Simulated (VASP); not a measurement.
Crystal: Mn2PdCl.

```xyz
4
Lattice="2.9936 0.0000 0.0000 0.0000 2.9936 0.0000 0.0000 0.0000 6.6749" Properties=species:S:1:pos:R:3 pbc="T T T"
Mn    0.0000    0.0000    4.8249
Mn    0.0000    0.0000    1.8500
Pd    1.4968    1.4968    0.0000
Cl    1.4968    1.4968    3.3375
```

The cell was generated, and may not be a known phase.

- Program: VASP 6.6.1
- Task: relaxation of cell and atoms
- Functional: PBE
- Potentials or basis: VASP PAW PBE potentials, release 64 (Mn_pv, Pd, Cl)
- Cutoff: 500 eV
- k mesh: 6 × 6 × 4
- Occupations: gaussian, width 0.1 eV
- Spin: collinear spin, antiferromagnetic start
- Starting moments: [-4.0, 4.0, 0.0, 0.0] μB

At the start: pressure 2.4 GPa; volume 14.95 Å³/atom.

Q: Where does the relaxation end?

A: Over 11 steps the energy falls by 170.1 meV/atom and the volume is 17.26 Å³/atom (+15.4 %); space group P4/mmm (No. 123, to 0.1 Å) before and after; moment 0.00 μB per cell.

Step by step:
| step | energy change (eV) | largest force (eV/Å) | pressure (GPa) | volume (Å³) |
| --- | --- | --- | --- | --- |
| 1 | 0.0000 | 1.2952 | 2.37 | 59.82 |
| 2 | -0.1904 | 1.1411 | 1.18 | 61.75 |
| 3 | -0.5420 | 0.6670 | -1.66 | 67.72 |
| 4 | -0.5701 | 0.3425 | -2.70 | 70.29 |
| 5 | -0.5992 | 0.4004 | 3.28 | 66.86 |
| 6 | -0.6182 | 0.0868 | 0.75 | 68.13 |
| 7 | -0.6630 | 0.0020 | 0.30 | 68.62 |
| 8 | -0.6793 | 0.0941 | -0.06 | 69.05 |
| 9 | -0.6794 | 0.0877 | -0.03 | 69.01 |
| 10 | -0.6794 | 0.0899 | -0.01 | 69.02 |
| 11 | -0.6805 | 0.0298 | 0.18 | 69.06 |

Final structure:
```yaml
crystal:
  lattice:
    - [3.17361, 0.00000, 0.00000]
    - [0.00000, 3.17361, 0.00000]
    - [0.00000, 0.00000, 6.85672]
  atoms:
    - { symbol: Mn, position: [0.00000, 0.00000, 0.78351] }
    - { symbol: Mn, position: [0.00000, 0.00000, 0.21649] }
    - { symbol: Pd, position: [0.50000, 0.50000, 0.00000] }
    - { symbol: Cl, position: [0.50000, 0.50000, 0.50000] }
```

Caveat: the volume moved by over 15 % at a fixed basis, so the end points are rough.

Timing: the PBE cell relaxation behind this (4 atoms in its input) took 17 min on one MPI rank of Intel Xeon 8259CL. Launch command: `mpirun -np 1 vasp_std > vasp.out`. The host was shared with other jobs, which can slow a run.
